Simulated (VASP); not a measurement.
Input of a VASP 6.6.1 run:

INCAR

```
SYSTEM = Be2Si
ALGO     = Normal         ! electronic algorithm
EDIFF    = 1E-6           ! SCF threshold, eV
ENCUT    = 600            ! plane-wave cutoff, eV
GGA      = PE             ! functional
GGA_COMPAT= .FALSE.      
ISIF     = 2              ! what is computed and relaxed
ISMEAR   = 0              ! smearing method
LASPH    = .TRUE.         ! aspherical terms in the spheres
LCHARG   = .FALSE.        ! write CHGCAR
LREAL    = .FALSE.        ! projectors in reciprocal space
LWAVE    = .FALSE.        ! write WAVECAR
NBANDS   = 11             ! bands
NELM     = 120            ! most SCF steps
PREC     = Accurate       ! precision mode
SIGMA    = 0.0223         ! smearing width, eV
```

The input KPOINTS:

```
k-points
0
G
  8 8 8
  0 0 0
```

Contents of POSCAR:

```
Be2Si
1.0
    0.0000000000      2.6023000000      2.6023000000
    2.6023000000      0.0000000000      2.6023000000
    2.6023000000      2.6023000000      0.0000000000
Be Si
2 1
Direct
    0.2500000000      0.2500000000      0.2500000000
    0.7500000000      0.7500000000      0.7500000000
    0.0000000000      0.0000000000      0.0000000000
```

Potentials or basis: VASP PAW PBE potentials, release 64 (Be, Si).

The run is started by

```sh
$ cat potpaw_PBE.64/Be/POTCAR potpaw_PBE.64/Si/POTCAR > POTCAR
$ mpirun -np 1 vasp_std > vasp.out
```

(1) Estimate the pressure.

(2) What does it give for the band gap on the k mesh?

Results:

(1) 4.9 GPa.

(2) zero (bands 4 and 5 overlap by 0.52 eV).

Caveat: the cell stands under pressure.

The PBE single point behind this (3 atoms in its input) took 13 s (wall time) on one MPI rank of Intel Xeon 8481C. The host was shared with other jobs, which can slow a run.
